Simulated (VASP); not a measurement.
# FeSi2 (P4/mmm) in VASP: further runs, part 2 of 2

VASP 6.6.1. The steps go on from the part before.

## (3) Vibrations by perturbation theory, LDA

This run uses another cell than the first one, of 11.44 Å³/atom.

INCAR reads:

```
  ALGO = Normal
  EDIFF = 1E-8
  ENCUT = 520
  GGA = CA
  IBRION = 8
  ISIF = 2
  ISMEAR = -1
  LASPH = True
  LCHARG = True
  LREAL = False
  LWAVE = False
  NBANDS = 15
  NELM = 80
  NSW = 1
  PREC = Accurate
  SIGMA = 0.15
```

KPOINTS reads:

```
k-points
0
Gamma
  16 16 8
```

POSCAR reads:

```
FeSi2
1.0
    2.6164683295      0.0000000000      0.0000000000
    0.0000000000      2.6164683295      0.0000000000
    0.0000000000      0.0000000000      5.0119819540
Fe Si
1 2
Direct
    0.0000000000      0.0000000000      0.0000000000
    0.5000000000      0.5000000000      0.2725877863
    0.5000000000      0.5000000000      0.7274122137
```

Potentials or basis: VASP PAW LDA potentials, release 64 (Fe, Si).

The run is started by

```
cat potpaw_LDA.64/Fe/POTCAR potpaw_LDA.64/Si/POTCAR > POTCAR
mpirun -np 1 vasp_std > vasp.out
```

OUTCAR:

```text
EDIFF = 1E-8
   ENCUT = 520
   GGA = CA
   IBRION = 8
   ISIF = 2
   ISMEAR = -1
   LASPH = True
   LREAL = False
   NELM = 80
   NSW = 1
   PREC = Accurate

 ion  position               nearest neighbor table
   1  0.000  0.000  0.000-   2 2.30   3 2.30   2 2.30   3 2.30   2 2.30   3 2.30   2 2.30   3 2.30

   2  0.500  0.500  0.273-   3 2.28   1 2.30   1 2.30   1 2.30   1 2.30   3 2.73
   3  0.500  0.500  0.727-   2 2.28   1 2.30   1 2.30   1 2.30   1 2.30   2 2.73

  LATTYP: Found a simple tetragonal cell.
 ALAT       =     2.6164683295
 C/A-ratio  =     1.9155523105

  Lattice vectors:

 A1 = (   2.6164683295,   0.0000000000,   0.0000000000)
 A2 = (   0.0000000000,   2.6164683295,   0.0000000000)
 A3 = (   0.0000000000,   0.0000000000,   5.0119819540)

Analysis of symmetry for initial positions (statically):
=====================================================================
 Subroutine PRICEL returns:
 Original cell was already a primitive cell.

 Routine SETGRP: Setting up the symmetry group for a
 simple tetragonal supercell.

 Subroutine GETGRP returns: Found 16 space group operations
 (whereof 16 operations were pure point group operations)
 out of a pool of 16 trial point group operations.

The static configuration has the point symmetry D_4h.

Analysis of symmetry for dynamics (positions and initial velocities):
=====================================================================
 Subroutine PRICEL returns:
[... 638 lines left out ...]

------------------------ aborting loop because EDIFF is reached ----------------------------------------
[... 11 lines left out ...]
[... ionic steps 8 to 8 ...]

--------------------------------------- Ionic step        9  -------------------------------------------

 Free energy of the ion-electron system (eV)
  ---------------------------------------------------
  ---------------------------------------------------
  free energy    TOTEN  =        -0.03316427 eV

  energy without entropy =       -0.03318071

------------------------ aborting loop because EDIFF is reached ----------------------------------------

 INTERNAL STRAIN TENSOR  FOR ION    2  DIRECTION 3   (eV/Angst):
 -----------------------------------------------------------------------------
    -9.11441  0.00000 -0.00000
     0.00000 -9.11441  0.00000
     0.00000  0.00000  2.97982

 INTERNAL STRAIN TENSOR FOR ION    3 for displacements in x,y,z  (eV/Angst):
          X           Y           Z          XY          YZ          ZX
  --------------------------------------------------------------------------------
  x     0.00000     0.00000     0.00000     0.00000     0.00000     6.51359
  y     0.00000     0.00000     0.00000     0.00000     7.29268     0.00000
  z     9.11441     9.11441    -2.97982     0.00000     0.00000     0.00000

 SECOND DERIVATIVES (NOT SYMMETRIZED)
 ------------------------------------
               1X          1Y          1Z          2X          2Y          2Z          3X          3Y          3Z
  1X   -11.025123    0.000000    0.000000    5.512561   -0.000000    0.000000    5.512561   -0.000000    0.000000
  1Y    -0.000000  -11.025123   -0.000000    0.000000    5.512561    0.000000    0.000000    5.512561    0.000000
  1Z    -0.000000    0.000000  -16.314381   -0.000000    0.000000    8.157190   -0.000000    0.000000    8.157190
  2X     5.511391    0.000000    0.000000   -5.878208    0.000000    0.000000    0.366818    0.000000    0.000000
  2Y     0.000000    5.511391    0.000000    0.000000   -5.878208    0.000000    0.000000    0.366818    0.000000
  2Z     0.000000    0.000000    8.149593   -0.000000    0.000000  -22.686983    0.000000    0.000000   14.537390
  3X     5.511391    0.000000    0.000000    0.366818    0.000000    0.000000   -5.878208    0.000000    0.000000
  3Y     0.000000    5.511391    0.000000    0.000000    0.366818    0.000000    0.000000   -5.878208    0.000000
  3Z     0.000000    0.000000    8.149593    0.000000    0.000000   14.537390   -0.000000    0.000000  -22.686983

 Eigenvectors and eigenvalues of the dynamical matrix
 ----------------------------------------------------

   1 f  =   17.998123 THz   113.085540 2PiTHz  600.352753 cm-1    74.434221 meV
             X         Y         Z           dx          dy          dz
      0.000000  0.000000  0.000000     0.000000    0.000000    0.000000
      1.308234  1.308234  1.366205    -0.000000   -0.000000    0.707107
      1.308234  1.308234  3.645777    -0.000000   -0.000000   -0.707107
[... 43 lines left out ...]
   9 f/i=    0.002779 THz     0.017462 2PiTHz    0.092703 cm-1     0.011494 meV
             X         Y         Z           dx          dy          dz
      0.000000  0.000000  0.000000     0.000000   -0.000000   -0.705922
      1.308234  1.308234  1.366205     0.000000   -0.000000   -0.500837
      1.308234  1.308234  3.645777     0.000000   -0.000000   -0.500837

--------------------------------------------------------------------------------------------------------

 ELASTIC MODULI CONTR FROM IONIC RELAXATION (kBar)
 Direction    XX          YY          ZZ          XY          YZ          ZX
 --------------------------------------------------------------------------------
 XX        -208.4156   -208.4156     68.1384      0.0000     -0.0000      0.0000
 YY        -208.4156   -208.4156     68.1384      0.0000     -0.0000      0.0000
 ZZ          68.1384     68.1384    -22.2768      0.0000      0.0000     -0.0000
 XY           0.0000      0.0000      0.0000      0.0000      0.0000      0.0000
 YZ          -0.0000     -0.0000      0.0000      0.0000   -795.3159     -0.0000
 ZX           0.0000      0.0000     -0.0000      0.0000     -0.0000   -634.4634
 --------------------------------------------------------------------------------
```

OSZICAR:

```text
N       E                     dE             d eps       ncg     rms          rms(c)
DAV:   1     0.579567616905E+02    0.57957E+02   -0.71070E+03  6838   0.111E+03
DAV:   2    -0.208458933937E+02   -0.78803E+02   -0.69162E+02  6967   0.210E+02
[... 77 lines left out ...]
RMM:   8    -0.331650338960E-01    0.13439E-05   -0.54149E-07 11378   0.599E-03    0.645E-04
RMM:   9    -0.331643558986E-01    0.67800E-06   -0.44154E-08 11544   0.154E-03    0.403E-04
RMM:  10    -0.331643738077E-01   -0.17909E-07   -0.14455E-08 11168   0.544E-04    0.633E-05
RMM:  11    -0.331643023564E-01    0.71451E-07   -0.29340E-09 11683   0.183E-04    0.275E-05
RMM:  12    -0.331642673544E-01    0.35002E-07    0.17877E-10 11036   0.650E-05    0.859E-06
RMM:  13    -0.331642687217E-01   -0.13673E-08   -0.23225E-10 10704   0.333E-05    0.460E-06
 Linear response finished
```

stdout:

```text
POSCAR found type information on POSCAR FeSi
 POSCAR found :  2 types and       3 ions
 scaLAPACK will be used
 LDA part: xc-table for (Slater(with rela. corr.)+CA(PZ))
 , standard interpolation
 POSCAR, INCAR and KPOINTS ok, starting setup
 FFT: planning ... GRIDC
 FFT: planning ... GRID_SOFT
 FFT: planning ... GRID
 WAVECAR not read
 entering main loop
 Linear response reoptimize wavefunctions to high precision
 Linear response DOF=           4
 Linear response progress:
 first order change of Fermi-energy   0.39081E-03
 force on displaced ion       1 direction 1 : -11.025   0.000  -0.000
 Linear response progress:
 first order change of Fermi-energy   0.20315E-02
 force on displaced ion       1 direction 3 :   0.000   0.000 -16.314
 Linear response progress:
 first order change of Fermi-energy   0.25664E-04
 force on displaced ion       2 direction 1 :  -5.878   0.000  -0.000
 Linear response progress:
 first order change of Fermi-energy  -0.16909E+00
 force on displaced ion       2 direction 3 :  -0.000   0.000 -22.687
 Linear response finished
```

Wall time 6.1 min (1 thread of Intel Xeon 6975P-C (Granite Rapids), shared host); peak memory 0.87 GiB.

Results:

* Highest phonon frequency at Γ: 600 cm⁻¹

Phonon frequencies in cm⁻¹ (negative: imaginary):
| q point | frequencies |
| --- | --- |
| (0.000, 0.000, 0.000) | 0 0 0 246 246 327 327 398 600 |

Caveat: the cell stands under pressure or tension, which shifts response properties; the run has no spin polarisation.

## (4) Vibrations by perturbation theory, LDA (11.73 Å³/atom)

This run uses another cell than the first one, of 11.73 Å³/atom.

INCAR reads:

```
PREC = Accurate
ENCUT = 520
EDIFF = 1E-8
ISMEAR = -1
SIGMA = 0.15
LREAL = F
LASPH = T
NELM = 80
ALGO = Normal
ISIF = 2
LWAVE = F
LCHARG = F
GGA = CA
NBANDS = 15
IBRION = 8
NSW = 1
```

KPOINTS reads:

```
regular mesh
0
Gamma
  16 16 8
```

POSCAR reads:

```
FeSi2
1.0
    2.6415878168      0.0000000000      0.0000000000
    0.0000000000      2.6415878168      0.0000000000
    0.0000000000      0.0000000000      5.0413676105
Fe Si
1 2
Direct
    0.0000000000      0.0000000000      0.0000000000
    0.5000000000      0.5000000000      0.2717544691
    0.5000000000      0.5000000000      0.7282455309
```

Potentials or basis: VASP PAW LDA potentials, release 64 (Fe, Si).

The run is started by

```
cat potpaw_LDA.64/Fe/POTCAR potpaw_LDA.64/Si/POTCAR > POTCAR
mpirun -np 1 vasp_std > vasp.out
```

OUTCAR:

```text
PREC = Accurate
   ENCUT = 520
   EDIFF = 1E-8
   ISMEAR = -1
   LREAL = F
   LASPH = T
   NELM = 80
   ISIF = 2
   GGA = CA
   IBRION = 8
   NSW = 1

 ion  position               nearest neighbor table
   1  0.000  0.000  0.000-   2 2.32   3 2.32   2 2.32   3 2.32   2 2.32   3 2.32   2 2.32   3 2.32

   2  0.500  0.500  0.272-   3 2.30   1 2.32   1 2.32   1 2.32   1 2.32   3 2.74
   3  0.500  0.500  0.728-   2 2.30   1 2.32   1 2.32   1 2.32   1 2.32   2 2.74

  LATTYP: Found a simple tetragonal cell.
 ALAT       =     2.6415878168
 C/A-ratio  =     1.9084611075

  Lattice vectors:

 A1 = (   2.6415878168,   0.0000000000,   0.0000000000)
 A2 = (   0.0000000000,   2.6415878168,   0.0000000000)
 A3 = (   0.0000000000,   0.0000000000,   5.0413676105)

Analysis of symmetry for initial positions (statically):
=====================================================================
 Subroutine PRICEL returns:
 Original cell was already a primitive cell.

 Routine SETGRP: Setting up the symmetry group for a
 simple tetragonal supercell.

 Subroutine GETGRP returns: Found 16 space group operations
 (whereof 16 operations were pure point group operations)
 out of a pool of 16 trial point group operations.

The static configuration has the point symmetry D_4h.

Analysis of symmetry for dynamics (positions and initial velocities):
=====================================================================
 Subroutine PRICEL returns:
 Original cell was already a primitive cell.

 Routine SETGRP: Setting up the symmetry group for a
 simple tetragonal supercell.

 Subroutine GETGRP returns: Found 16 space group operations
 (whereof 16 operations were pure point group operations)
 out of a pool of 16 trial point group operations.

The dynamic configuration has the point symmetry D_4h.

 Subroutine INISYM returns: Found 16 space group operations
 (whereof 16 operations are pure point group operations),
 and found     1 'primitive' translations

----------------------------------------------------------------------------------------

                                     Primitive cell

  volume of cell :      35.1786

  direct lattice vectors                    reciprocal lattice vectors
     2.641587817  0.000000000  0.000000000     0.378560195  0.000000000  0.000000000
     0.000000000  2.641587817  0.000000000     0.000000000  0.378560195  0.000000000
     0.000000000  0.000000000  5.041367611     0.000000000  0.000000000  0.198358873

  length of vectors
[... 572 lines left out ...]

 [... further k-points ...]

------------------------ aborting loop because EDIFF is reached ----------------------------------------

  FORCE on cell =-STRESS in cart. coord.  units (eV):
  Direction    XX          YY          ZZ          XY          YZ          ZX
  --------------------------------------------------------------------------------------
  -------------------------------------------------------------------------------------
  Total        1.0726358      1.0726358      1.0719622      0.0000000      0.0000000      0.0000000
  in kB       48.8522300     48.8522300     48.8215512      0.0000000      0.0000000      0.0000000
  external PRESSURE =      48.8420037 kB  Pullay stress =       0.0000000 kB

 VOLUME and BASIS-vectors are now :
 -----------------------------------------------------------------------------
  energy-cutoff  :      520.00
  volume of cell :       35.18
      direct lattice vectors                 reciprocal lattice vectors
     2.641587817  0.000000000  0.000000000     0.378560195  0.000000000  0.000000000
     0.000000000  2.641587817  0.000000000     0.000000000  0.378560195  0.000000000
     0.000000000  0.000000000  5.041367611     0.000000000  0.000000000  0.198358873

 POSITION                                       TOTAL-FORCE (eV/Angst)
 -----------------------------------------------------------------------------------
      0.00000      0.00000      0.00000         0.000000      0.000000     -0.000000
      1.32079      1.32079      1.37001        -0.000000     -0.000000      0.038909
      1.32079      1.32079      3.67135         0.000000     -0.000000     -0.038909
 -----------------------------------------------------------------------------------
    total drift:                                0.000000      0.000000      0.000000

  FREE ENERGIE OF THE ION-ELECTRON SYSTEM (eV)
  ---------------------------------------------------
  free  energy   TOTEN  =       -22.8886086526 eV

  energy  without entropy=      -22.8109219353  energy(sigma->0) =      -22.84976529

[... ionic steps 2 to 3 ...]

--------------------------------------- Ionic step        4  -------------------------------------------

------------------------ aborting loop because EDIFF is reached ----------------------------------------
[... 11 lines left out ...]
[... ionic steps 8 to 8 ...]

--------------------------------------- Ionic step        9  -------------------------------------------

 Free energy of the ion-electron system (eV)
  ---------------------------------------------------
  ---------------------------------------------------
  free energy    TOTEN  =        -0.03258264 eV

  energy without entropy =       -0.03260287

------------------------ aborting loop because EDIFF is reached ----------------------------------------

 INTERNAL STRAIN TENSOR  FOR ION    2  DIRECTION 3   (eV/Angst):
 -----------------------------------------------------------------------------
    -8.56979  0.00000 -0.00000
     0.00000 -8.56979  0.00000
    -0.00000  0.00000  2.04806

 INTERNAL STRAIN TENSOR FOR ION    3 for displacements in x,y,z  (eV/Angst):
          X           Y           Z          XY          YZ          ZX
  --------------------------------------------------------------------------------
  x     0.00000     0.00000     0.00000     0.00000     0.00000     5.74809
  y     0.00000     0.00000     0.00000     0.00000     6.49691     0.00000
  z     8.56979     8.56979    -2.04806     0.00000     0.00000     0.00000

 SECOND DERIVATIVES (NOT SYMMETRIZED)
 ------------------------------------
               1X          1Y          1Z          2X          2Y          2Z          3X          3Y          3Z
  1X   -10.076345    0.000000    0.000000    5.038172   -0.000000    0.000000    5.038172   -0.000000    0.000000
  1Y    -0.000000  -10.076345    0.000000    0.000000    5.038172    0.000000    0.000000    5.038172    0.000000
  1Z     0.000000    0.000000  -15.130787    0.000000    0.000000    7.565394    0.000000    0.000000    7.565394
  2X     5.036499    0.000000    0.000000   -5.486540    0.000000    0.000000    0.450041    0.000000    0.000000
  2Y     0.000000    5.036499    0.000000    0.000000   -5.486540    0.000000    0.000000    0.450041    0.000000
  2Z     0.000000   -0.000000    7.565611   -0.000000    0.000000  -21.059999    0.000000    0.000000   13.494388
  3X     5.036499    0.000000    0.000000    0.450041    0.000000    0.000000   -5.486540    0.000000    0.000000
  3Y     0.000000    5.036499    0.000000    0.000000    0.450041    0.000000    0.000000   -5.486540    0.000000
  3Z     0.000000   -0.000000    7.565611    0.000000    0.000000   13.494388   -0.000000    0.000000  -21.059999

 Eigenvectors and eigenvalues of the dynamical matrix
 ----------------------------------------------------

   1 f  =   17.340640 THz   108.954452 2PiTHz  578.421474 cm-1    71.715090 meV
             X         Y         Z           dx          dy          dz
      0.000000  0.000000  0.000000     0.000000    0.000000    0.000000
      1.320794  1.320794  1.370014     0.000000    0.000000   -0.707107
      1.320794  1.320794  3.671353    -0.000000   -0.000000    0.707107
[... 43 lines left out ...]
   9 f/i=    0.000779 THz     0.004892 2PiTHz    0.025969 cm-1     0.003220 meV
             X         Y         Z           dx          dy          dz
      0.000000  0.000000  0.000000     0.678806   -0.194160    0.000000
      1.320794  1.320794  1.370014     0.481454   -0.137711    0.000000
      1.320794  1.320794  3.671353     0.481454   -0.137711    0.000000

--------------------------------------------------------------------------------------------------------

 ELASTIC MODULI CONTR FROM IONIC RELAXATION (kBar)
 Direction    XX          YY          ZZ          XY          YZ          ZX
 --------------------------------------------------------------------------------
 XX        -193.5971   -193.5971     46.2670      0.0000     -0.0000      0.0000
 YY        -193.5971   -193.5971     46.2670      0.0000     -0.0000      0.0000
 ZZ          46.2670     46.2670    -11.0572      0.0000      0.0000     -0.0000
 XY           0.0000      0.0000      0.0000      0.0000      0.0000      0.0000
 YZ          -0.0000     -0.0000      0.0000      0.0000   -647.6494      0.0000
 ZX           0.0000      0.0000     -0.0000      0.0000      0.0000   -506.9582
 --------------------------------------------------------------------------------
```

Wall time 6.2 min (1 thread of Intel Xeon 6975P-C (Granite Rapids), shared host); peak memory 0.9 GiB.

Results:

- Highest phonon frequency at Γ: 578 cm⁻¹

Phonon frequencies in cm⁻¹ (negative: imaginary):
```
              q point                    frequencies
(0.000, 0.000, 0.000)  0 0 0 240 240 313 313 383 578
```

Caveat: the cell stands under pressure or tension, which shifts response properties; the run has no spin polarisation. Spin polarisation is off, so any magnetic state and its effect on volume and gap are missing.
